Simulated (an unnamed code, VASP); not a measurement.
## Ge: VASP beside the unnamed code

```xyz
2
Lattice="0.0000 2.8107 2.8107 2.8107 0.0000 2.8107 2.8107 2.8107 0.0000" Properties=species:S:1:pos:R:3 pbc="T T T"
Ge    2.7779    2.7943    2.8107
Ge    4.2489    4.2325    4.2161
```

Change from the starting cell: mode 4 frozen in at -0.033 Å and mode 5 at -0.016 Å (largest displacements).

Alike in both runs: task single point; functional LDA; k mesh 14 × 14 × 14; occupations gaussian, width 0.15 eV; no spin polarisation.

|  | VASP | unnamed code |
| --- | --- | --- |
| version | VASP 6.6.1 | unnamed code |
| potentials or method | VASP PAW LDA potentials, release 64 (Ge_d) | scalar-relativistic, plane waves, PAW |
| plane-wave cutoff (eV) | 520 | 420 |
| valence electrons in the cell | 28 | 28 |

The unnamed code gave:

* gap on the k mesh at the Fermi level (eV): none
* pressure (GPa): 0.2
* traceless stress, the component that is largest in VASP (GPa): -2.08
* rms of the force components (eV/Å): 0.475

Task: Estimate VASP's values.

Result: gap on the k mesh at the Fermi level (eV): none; pressure (GPa): 0.5; traceless stress, the component that is largest in VASP (GPa): -2.11; rms of the force components (eV/Å): 0.479.

The unnamed code warns that its potentials were made for another functional, while VASP's fit it. LDA's correlation is that of Perdew and Zunger in VASP and of Perdew and Wang (1992) in the unnamed code. Atom by atom the forces differ by 0.004 eV/Å (rms over components). A gap of «none» marks a metal or a gap that the smearing closes.

Run times:

- unnamed code: 17 s of wall time on 1 thread of an AMD EPYC 9R45 (Zen 5), started by `dft run input.yaml --threads 1 --pin off --max-ram 2048MiB --backend cpu --events-out ev --progress --plain --runs-dir out`.

Each run was timed once on a shared host, so it is rough. A run may also have computed things that aren't shown. The unnamed code was a development build. These times show the scale of the cost.
